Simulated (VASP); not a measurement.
# MgZn14O16 (a cell with a defect) in VASP: single point with PBE

Aim: the single point of MgZn14O16 (a cell with a defect) with PBE.

All numbers are computed with VASP 6.6.1; they aren't measurements. Logs are shortened: lines on timing, memory, paths and dates and some standing lists are left out, and cuts for length are marked.

## Step 1: The cell of the first run

The cell holds a defect, 31 atoms: a = 6.560 Å, b = 6.560 Å, c = 10.588 Å, α = 90.00°, β = 90.00°, γ = 120.00°.

## Step 2: Single point, PBE

Input file INCAR:

```
SYSTEM = MgZn14O16
ALGO = Normal
EDIFF = 1E-6
ENCUT = 520
GGA = PE
GGA_COMPAT = .False.
ISIF = 2
ISMEAR = -1
LASPH = .True.
LCHARG = .False.
LREAL = Auto
LWAVE = .False.
NBANDS = 154
NELECT = 268.0
NELM = 120
PREC = Accurate
SIGMA = 0.01
```

Input file KPOINTS:

```
Automatic mesh
0
Gamma
  2 2 2
  0.5 0.5 0.5
```

Input file POSCAR:

```
MgZn14O16
1.0
    6.5598299800      0.0000000000      0.0000000000
   -3.2799149900      5.6809794100      0.0000000000
    0.0000000000      0.0000000000     10.5880969600
Mg Zn O
1 14 16
Direct
    0.3407781900      0.1692834600      0.2563906100
    0.1651676700      0.3344779900      0.0012936000
    0.3382806800      0.1662226900      0.7434273000
    0.1618558400      0.3262856300      0.4943064200
    0.3360176100      0.6653119900      0.2532488700
    0.1654604700      0.8350719800      0.0016653300
    0.3356265900      0.6644058100      0.7468435000
    0.1622506300      0.8392475200      0.4957552300
    0.8348110900      0.1681191000      0.2579722800
    0.6670747700      0.3351926000     -0.0063696600
    0.8340392100      0.1652182000      0.7432405400
    0.8351208700      0.6572698400      0.2589906400
    0.6673587200      0.8354525700      0.0016305900
    0.8331874600      0.6610228100      0.7433261700
    0.6716922800      0.8384948600      0.4933566500
    0.3170527000      0.1600129900      0.4367415700
    0.1718043500      0.3334089500      0.1896257400
    0.3292341900      0.1659148200      0.9420255900
    0.1682570900      0.3326153100      0.6916887500
    0.3315650000      0.6668439000      0.4418968200
    0.1734173000      0.8353593300      0.1896549300
    0.3338676800      0.6676563600      0.9398192800
    0.1678836300      0.8318022100      0.6931255200
    0.8359713200      0.1636155600      0.4390296500
    0.6677525200      0.3301009800      0.1846865400
    0.8358153500      0.1650789500      0.9411263100
    0.6684070300      0.3311217200      0.7174654000
    0.8362998600      0.6772424000      0.4389796000
    0.6684096300      0.8309117700      0.1895190800
    0.8358556200      0.6720681100      0.9415662100
    0.6674507600      0.8314784600      0.6910089200
```

Potentials or basis: VASP PAW PBE potentials, release 64 (Mg, Zn, O).

On the command line:

```sh
$ cat potpaw_PBE.64/Mg/POTCAR potpaw_PBE.64/Zn/POTCAR potpaw_PBE.64/O/POTCAR > POTCAR
$ mpirun -np 1 vasp_std > vasp.out
```

OUTCAR:

```text
SYSTEM = MgZn14O16
   EDIFF = 1E-6
   ENCUT = 520
   GGA = PE
   ISIF = 2
   ISMEAR = -1
   LASPH = .True.
   LREAL = Auto
   NELECT = 268.0
   NELM = 120
   PREC = Accurate

 ion  position               nearest neighbor table
   1  0.341  0.169  0.256-  16 1.91  25 2.01  17 2.02  21 2.02   8 3.15   4 3.16  12 3.22   9 3.24
                             5 3.27   5 3.29   6 3.30   9 3.32   2 3.32  12 3.34  10 3.34
   2  0.165  0.334  0.001-  26 1.98  18 1.99  17 1.99  22 2.00   1 3.32
   3  0.338  0.166  0.743-  27 1.90  23 1.97  19 1.99  18 2.10
   4  0.162  0.326  0.494-  16 1.93  24 1.94  20 2.01  19 2.09   1 3.16
   5  0.336  0.665  0.253-  20 2.00  17 2.00  29 2.01  21 2.01   1 3.27   1 3.29
   6  0.165  0.835  0.002-  30 1.98  18 1.98  21 1.99  22 2.02   1 3.30
   7  0.336  0.664  0.747-  19 1.97  31 1.98  23 1.99  22 2.04
   8  0.162  0.839  0.496-  16 1.93  28 1.95  20 2.02  23 2.09   1 3.15
   9  0.835  0.168  0.258-  24 1.92  25 2.02  17 2.05  29 2.05   1 3.24   1 3.32
  10  0.667  0.335  0.994-  30 1.99  18 2.00  26 2.00  25 2.02   1 3.34
  11  0.834  0.165  0.743-  27 1.90  31 1.97  19 1.98  26 2.10
  12  0.835  0.657  0.259-  28 1.91  25 2.02  21 2.06  29 2.07   1 3.22   1 3.34
  13  0.667  0.835  0.002-  26 1.98  29 1.99  30 1.99  22 2.00
  14  0.833  0.661  0.743-  27 1.89  23 1.97  31 1.99  30 2.10
  15  0.672  0.838  0.493-  24 1.93  28 1.94  20 2.01  31 2.09
  16  0.317  0.160  0.437-   1 1.91   4 1.93   8 1.93
  17  0.172  0.333  0.190-   2 1.99   5 2.00   1 2.02   9 2.05
  18  0.329  0.166  0.942-   6 1.98   2 1.99  10 2.00   3 2.10
  19  0.168  0.333  0.692-   7 1.97  11 1.98   3 1.99   4 2.09
  20  0.332  0.667  0.442-   5 2.00  15 2.01   4 2.01   8 2.02
  21  0.173  0.835  0.190-   6 1.99   5 2.01   1 2.02  12 2.06
  22  0.334  0.668  0.940-   2 2.00  13 2.00   6 2.02   7 2.04
  23  0.168  0.832  0.693-   3 1.97  14 1.97   7 1.99   8 2.09
  24  0.836  0.164  0.439-   9 1.92  15 1.93   4 1.94
  25  0.668  0.330  0.185-   1 2.01  12 2.02  10 2.02   9 2.02
  26  0.836  0.165  0.941-   2 1.98  13 1.98  10 2.00  11 2.10
  27  0.668  0.331  0.717-  14 1.89   3 1.90  11 1.90
  28  0.836  0.677  0.439-  12 1.91  15 1.94   8 1.95
  29  0.668  0.831  0.190-  13 1.99   5 2.01   9 2.05  12 2.07
  30  0.836  0.672  0.942-   6 1.98  13 1.99  10 1.99  14 2.10
  31  0.667  0.831  0.691-  11 1.97   7 1.98  14 1.99  15 2.09

  LATTYP: Found a hexagonal cell.
 ALAT       =     6.5598299800
 C/A-ratio  =     1.6140810040

  Lattice vectors:

 A1 = (   6.5598299800,   0.0000000000,   0.0000000000)
 A2 = (  -3.2799149900,   5.6809794100,   0.0000000000)
 A3 = (   0.0000000000,   0.0000000000,  10.5880969600)

Analysis of symmetry for initial positions (statically):
=====================================================================
 Subroutine PRICEL returns:
 Original cell was already a primitive cell.

 Routine SETGRP: Setting up the symmetry group for a
 hexagonal supercell.

 Subroutine GETGRP returns: Found  1 space group operations
 (whereof  1 operations were pure point group operations)
 out of a pool of 24 trial point group operations.

The static configuration has the point symmetry C_1 .

Analysis of symmetry for dynamics (positions and initial velocities):
=====================================================================
 Subroutine PRICEL returns:
 Original cell was already a primitive cell.

 Routine SETGRP: Setting up the symmetry group for a
 hexagonal supercell.

 Subroutine GETGRP returns: Found  1 space group operations
 (whereof  1 operations were pure point group operations)
 out of a pool of 24 trial point group operations.

The dynamic configuration has the point symmetry C_1 .

 Subroutine INISYM returns: Found  1 space group operations
 (whereof  1 operations are pure point group operations),
 and found     1 'primitive' translations

----------------------------------------------------------------------------------------

                                     Primitive cell

  volume of cell :     394.5788

  direct lattice vectors                    reciprocal lattice vectors
     6.559829980  0.000000000  0.000000000     0.152442975  0.088012993  0.000000000
    -3.279914990  5.680979410  0.000000000     0.000000000  0.176025986  0.000000000
     0.000000000  0.000000000 10.588096960     0.000000000  0.000000000  0.094445678

  length of vectors
     6.559829980  6.559829982 10.588096960     0.176025986  0.176025986  0.094445678

  position of ions in fractional coordinates (direct lattice)
     0.340778190  0.169283460  0.256390610
     0.165167670  0.334477990  0.001293600
     0.338280680  0.166222690  0.743427300
     0.161855840  0.326285630  0.494306420
     0.336017610  0.665311990  0.253248870
     0.165460470  0.835071980  0.001665330
[... 23 lines left out ...]
     0.835855620  0.672068110  0.941566210
     0.667450760  0.831478460  0.691008920

  ion indices of the primitive-cell ions
   primitive index   ion index
                 1           1
                 2           2
                 3           3
                 4           4
                 5           5
                 6           6
[... 23 lines left out ...]
                30          30
                31          31

----------------------------------------------------------------------------------------

 KPOINTS: Automatic mesh

Automatic generation of k-mesh.
 Grid dimensions read from file:
 generate k-points for:    2    2    2

 Generating k-lattice:

  Cartesian coordinates                     Fractional coordinates (reciprocal lattice)
     0.076221488  0.044006496  0.000000000     0.500000000  0.000000000  0.000000000
     0.000000000  0.088012993  0.000000000     0.000000000  0.500000000  0.000000000
     0.000000000  0.000000000  0.047222839     0.000000000  0.000000000  0.500000000

  Length of vectors
     0.088012993  0.088012993  0.047222839

  Shift w.r.t. Gamma in fractional coordinates (k-lattice)
     0.500000000  0.500000000  0.500000000

 Subroutine IBZKPT returns following result:
 ===========================================

 Found     12 irreducible k-points:

 Following reciprocal coordinates:
            Coordinates               Weight
  0.250000  0.250000  0.250000      2.000000
 -0.250000  0.500000  0.250000      2.000000
  0.500000  0.250000  0.250000      2.000000
 -0.250000 -0.250000  0.250000      2.000000
  0.250000  0.500000  0.250000      2.000000
  0.500000 -0.250000  0.250000      2.000000
 -0.250000  0.250000  0.250000      2.000000
 -0.250000  0.000000  0.250000      2.000000
  0.000000 -0.250000  0.250000      2.000000
  0.250000 -0.250000  0.250000      2.000000
  0.250000 -0.000000  0.250000      2.000000
  0.000000  0.250000  0.250000      2.000000
   k-points           NKPTS =     12   k-points in BZ     NKDIM =     12   number of bands    NBANDS=    154
   number of dos      NEDOS =    301   number of ions     NIONS =     31
   total plane-waves  NPLWV = 200000
   dimension x,y,z NGX =    50 NGY =   50 NGZ =   80
   dimension x,y,z NGXF=   100 NGYF=  100 NGZF=  160
   ions per type =               1  14  16
   NGX,Y,Z   is equivalent  to a cutoff of  12.67, 12.67, 12.56 a.u.
   NGXF,Y,Z  is equivalent  to a cutoff of  25.34, 25.34, 25.12 a.u.
 SYSTEM =  MgZn14O16
   PREC   = accura    normal or accurate (medium, high low for compatibility)
   ISTART =      0    job   : 0-new  1-cont  2-samecut
   ICHARG =      2    charge: 1-file 2-atom 10-const
   ISPIN  =      1    spin polarized calculation?
   LNONCOLLINEAR =      F non collinear calculations
   LSORBIT =      F    spin-orbit coupling
   LASPH  =      T    aspherical Exc in radial PAW
   ENCUT  =  520.0 eV  38.22 Ry    6.18 a.u.  12.20 12.20 19.69*2*pi/ulx,y,z
   NELM   =    120;   NELMIN=  2; NELMDL= -5     # of ELM steps
   EDIFF  = 0.1E-05   stopping-criterion for ELM
   LREAL  =      T    real-space projection
   EDIFFG = 0.1E-04   stopping-criterion for IOM
   NSW    =      0    number of steps for IOM
   IBRION =     -1    ionic relax: 0-MD 1-quasi-New 2-CG
   NFREE  =      0    steps in history (QN), initial steepest desc. (CG)
   ISIF   =      2    stress and relaxation
   ISYM   =      2    0-nonsym 1-usesym 2-fastsym
   POTIM  = 0.5000    time-step for ionic-motion
   TEBEG  =    0.0;   TEEND  =   0.0 temperature during run
   PSTRESS=    0.0 pullay stress
   NELECT =     268.0000    total number of electrons
   NUPDOWN=      -1.0000    fix difference up-down
   EMIN   =  10.00;   EMAX   =-10.00  energy-range for DOS
   EFERMI =   0.00;   METHOD = LEGACY
   ISMEAR =    -1;   SIGMA  =   0.01  broadening in eV -4-tet -1-fermi 0-gaus
   EFERMI_NEDOS =   21; number of points for ismear=-14 and -15
   IALGO  =     38    algorithm
   IMIX   =      4    mixing-type and parameters
     AMIX     =   0.40;   BMIX     =  1.00
     AMIX_MAG =   1.60;   BMIX_MAG =  1.00
  volume/ion in A,a.u.               =      12.73        85.90
  Fermi-wavevector in a.u.,A,eV,Ry     =   1.439048  2.719406 28.175738  2.070858
  Thomas-Fermi vector in A             =   2.557947
   LORBIT       =      0    0 simple, 1 ext, 2 COOP (PROOUT), +10 PAW based schemes
   GGA     = PE    functional components
   LHFCALC =     F    Hartree Fock is set to
   AEXX    =    0.0000 exact exchange contribution
   IVDW    =     0    specifies the selected vdW correction
   LEPSILON=     F    determine dielectric tensor
   LRPA    =     F    only Hartree local field effects (RPA)
 non-spin polarized calculation
  energy-cutoff  :      520.00
  volume of cell :      394.58
 maximum number of plane-waves:     10633
 NGX is ok and might be reduce to    50
   NGX = 25   NGY = 25   NGZ = 39

 number of electron     268.0000073 magnetization

 Free energy of the ion-electron system (eV)
  ---------------------------------------------------
  ext. energy  EPLUGINS =         0.00000000
  ---------------------------------------------------
  free energy    TOTEN  =      -137.85693969 eV

  energy without entropy =     -137.85693969  energy(sigma->0) =     -137.85693969

 E-fermi :   1.4858     XC(G=0): -10.4709

 val. band max:        1.2483633685   @ k =   0.2500  -0.2500   0.2500
 cond. band min:       2.7608310084   @ k =  -0.2500   0.2500   0.2500
 fundamental gap:      1.5124676399
 Fermi energy:         1.4858440199

 k-point     1 :       0.2500    0.2500    0.2500
  band No.  band energies     occupation
      1     -17.0590      2.00000
      2     -16.8746      2.00000
      3     -16.8174      2.00000
      4     -16.7763      2.00000
      5     -16.6793      2.00000
      6     -16.6344      2.00000
[... 138 lines left out ...]
    145       7.4983      0.00000
    146       7.7841      0.00000

 k-point     2 :      -0.2500    0.5000    0.2500
  band No.  band energies     occupation
      1     -17.0604      2.00000
      2     -16.8687      2.00000
      3     -16.8124      2.00000
      4     -16.7910      2.00000
      5     -16.6759      2.00000
      6     -16.6357      2.00000
[... 1628 lines left out ...]
    145       6.8453      0.00000
    146       7.3308      0.00000
 [bands above 146 left out]

------------------------ aborting loop because EDIFF is reached ----------------------------------------

  FORCE on cell =-STRESS in cart. coord.  units (eV):
  Direction    XX          YY          ZZ          XY          YZ          ZX
  --------------------------------------------------------------------------------------
  -------------------------------------------------------------------------------------
  Total       16.0753651     16.5487757     12.5829843      0.2898234     -0.0394483     -0.1113141
  in kB       65.2736231     67.1958950     51.0928969      1.1768206     -0.1601788     -0.4519883
  external PRESSURE =      61.1874717 kB  Pullay stress =       0.0000000 kB

 VOLUME and BASIS-vectors are now :
 -----------------------------------------------------------------------------
  energy-cutoff  :      520.00
  volume of cell :      394.58
      direct lattice vectors                 reciprocal lattice vectors
     6.559829980  0.000000000  0.000000000     0.152442975  0.088012993  0.000000000
    -3.279914990  5.680979410  0.000000000     0.000000000  0.176025986  0.000000000
     0.000000000  0.000000000 10.588096960     0.000000000  0.000000000  0.094445678

 POSITION                                       TOTAL-FORCE (eV/Angst)
 -----------------------------------------------------------------------------------
      1.68021      0.96170      2.71469         0.020025     -0.044677     -0.077961
     -0.01359      1.90016      0.01370         0.053990     -0.023005      0.056475
      1.67387      0.94431      7.87148        -0.099228      0.037549      0.065783
     -0.00844      1.85362      5.23376         0.044255     -0.009728      0.111893
      0.02205      3.77962      2.68142        -0.052221      0.026020      0.024044
     -1.65357      4.74403      0.01763         0.063793     -0.038389      0.037702
[... 23 lines left out ...]
      3.27874      3.81801      9.96939        -0.024555      0.017080     -0.100938
      1.65118      4.72361      7.31647         0.033844     -0.032299     -0.095510
 -----------------------------------------------------------------------------------
    total drift:                                0.007111     -0.009410     -0.014566

  FREE ENERGIE OF THE ION-ELECTRON SYSTEM (eV)
  ---------------------------------------------------
  free  energy   TOTEN  =      -137.8569396943 eV

  energy  without entropy=     -137.8569396943  energy(sigma->0) =     -137.85693969
```

Run time: 67 min. Hardware: 1 thread of AMD EPYC 7R13, shared host; peak memory 0.76 GiB.

What came out:

* Free energy: -137.8569 eV
* Largest force: 0.180 eV/Å

Forces in eV/Å, atoms in the order of the input:
```
Mg   0.020 -0.045 -0.078
Zn   0.054 -0.023  0.056
Zn  -0.099  0.038  0.066
Zn   0.044 -0.010  0.112
Zn  -0.052  0.026  0.024
Zn   0.064 -0.038  0.038
Zn  -0.066  0.046  0.069
Zn   0.020 -0.013  0.047
Zn  -0.046  0.034  0.007
Zn   0.065 -0.035  0.033
Zn  -0.038  0.031  0.088
Zn  -0.017  0.022 -0.053
Zn   0.055 -0.040  0.049
Zn  -0.071  0.089  0.066
Zn   0.039 -0.040  0.113
O    0.039 -0.014 -0.060
O    0.075 -0.044  0.007
O   -0.025  0.000 -0.082
O    0.038 -0.023 -0.093
O   -0.039  0.022 -0.021
O   -0.054  0.060  0.053
O   -0.035  0.021 -0.074
O    0.048 -0.037 -0.170
O   -0.027  0.017 -0.029
O   -0.081  0.021  0.015
O   -0.011  0.005 -0.066
O    0.018 -0.023  0.052
O    0.050 -0.022  0.042
O    0.024 -0.010 -0.016
O   -0.025  0.017 -0.101
O    0.034 -0.032 -0.096
```

Caveat: the k points lie up to 0.55 Å⁻¹ apart; the cell carries a net charge on a neutralising background, which shifts energy and pressure; the cell is charged against a uniform background, so pressure and absolute levels hang on convention.
